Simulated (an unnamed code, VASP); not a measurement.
# GaCuSe2 in VASP and in the unnamed code

Contents of POSCAR:

```
GaCuSe2
1.0
   -2.8041298086      2.8041298086      5.5492790657
    2.8041298086     -2.8041298086      5.5492790657
    2.8041298086      2.8041298086     -5.5492790657
Cu Se Ga
2 4 2
Direct
    0.0000000000      0.0000000000      0.0000000000
    0.7500000000      0.2500000000      0.5000000000
    0.3750000000      0.3713580961      0.4963580961
    0.1213580961      0.6250000000     -0.0036419039
    0.8750000000      0.8786419039      0.5036419039
    0.6286419039      0.1250000000      0.0036419039
    0.5000000000      0.5000000000      0.0000000000
    0.2500000000      0.7500000000      0.5000000000
```

INCAR.step1

```
PREC = Accurate ; ENCUT = 520
ISMEAR = 0 ; SIGMA = 0.01
LREAL = F ; LASPH = T
NELM = 60 ; NBANDS = 46
GGA = PE ; ALGO = Normal
EDIFF = 1E-4 ; LWAVE = T
LCHARG = F
```

INCAR.step2

```
PREC = Accurate ; ENCUT = 520
EDIFF = 1E-7 ; ISMEAR = 0
SIGMA = 0.01 ; LREAL = F
LASPH = T ; NELM = 60
ALGO = Normal ; ISIF = 2
LWAVE = F ; LCHARG = T
METAGGA = R2SCAN ; LMIXTAU = T
LELF = T ; LVHAR = T
NBANDS = 46 ; ISTART = 1
```

File KPOINTS:

```
Automatic mesh
0
Gamma
  6 6 6
```

Input for the unnamed code:

```yaml
crystal:
  lattice:
    - [-2.8041298086, 2.8041298086, 5.5492790657]
    - [2.8041298086, -2.8041298086, 5.5492790657]
    - [2.8041298086, 2.8041298086, -5.5492790657]
  atoms:
    - { symbol: Cu, position: [0.0, 0.0, 0.0] }
    - { symbol: Se, position: [0.375, 0.3713580961, 0.4963580961] }
    - { symbol: Cu, position: [0.75, 0.25, 0.5] }
    - { symbol: Se, position: [0.1213580961, 0.625, -0.0036419039] }
    - { symbol: Ga, position: [0.5, 0.5, 0.0] }
    - { symbol: Se, position: [0.875, 0.8786419039, 0.5036419039] }
    - { symbol: Ga, position: [0.25, 0.75, 0.5] }
    - { symbol: Se, position: [0.6286419039, 0.125, 0.0036419039] }
kpoints:
  mp_grid: { grid: [6, 6, 6] }
  band_path:
    path:
      - [0.0, 0.0, 0.0]
      - [0.0, 0.0, 0.5]
      - [0.25, 0.25, 0.25]
      - [0.0, 0.5, 0.0]
      - [0.5, 0.5, -0.5]
      - [0.3138356237, 0.6861643763, -0.3138356237]
      - [-0.3138356237, 0.3138356237, 0.3138356237]
      - [-0.1276712474, 0.1276712474, 0.5]
      - [0.5, 0.5, -0.1276712474]
    npoints: 1
hamiltonian:
  xc: r2scan
scf:
  occupations: { method: fixed }
  n_extra_bands: 6
output:
  forces: true
  stress: true
  eigenvalues: true
```

Alike in both runs: task single point; functional r2SCAN; k mesh 6 × 6 × 6; no spin polarisation.

```csv
,VASP,unnamed code
version,VASP 6.6.1,unnamed code
potentials or method,"VASP PAW PBE potentials, release 64 (Cu, Se, Ga_d)","plane waves, PAW"
plane-wave cutoff (eV),520,500
occupations,"gaussian, width 0.01 eV",fixed
valence electrons in the cell,72,128
```

|  | VASP | unnamed code | unnamed code less VASP |
| --- | --- | --- | --- |
| gap on the k mesh at the Fermi level (eV) | 0.56 | 0.56 | +0.001 |
| pressure (GPa) | 0.1 | 0.0 | -0.10 |

VASP's potentials were made for PBE, not for r2SCAN. VASP's potentials hold 72 valence electrons a cell and the unnamed code's 128, so a difference there can come from the potentials and not from the codes.

Run times:

|  | VASP | unnamed code |
| --- | --- | --- |
| wall time | not given | 12 s |
| run on | 1 core | 4 threads |
| processor | Intel Xeon Platinum 8259CL (Skylake/Cascade Lake) | Intel Xeon 6975P-C (Granite Rapids) |
| launch command | `mpirun -np 1 vasp_std > vasp.out` | `dft run input.yaml --threads 4 --pin off --max-ram 7372MiB --backend cpu --events-out ev --progress --plain --runs-dir out` |

Each run was timed once on a shared host, so it is rough. A time includes anything else that the run computed. The unnamed code was a development build.
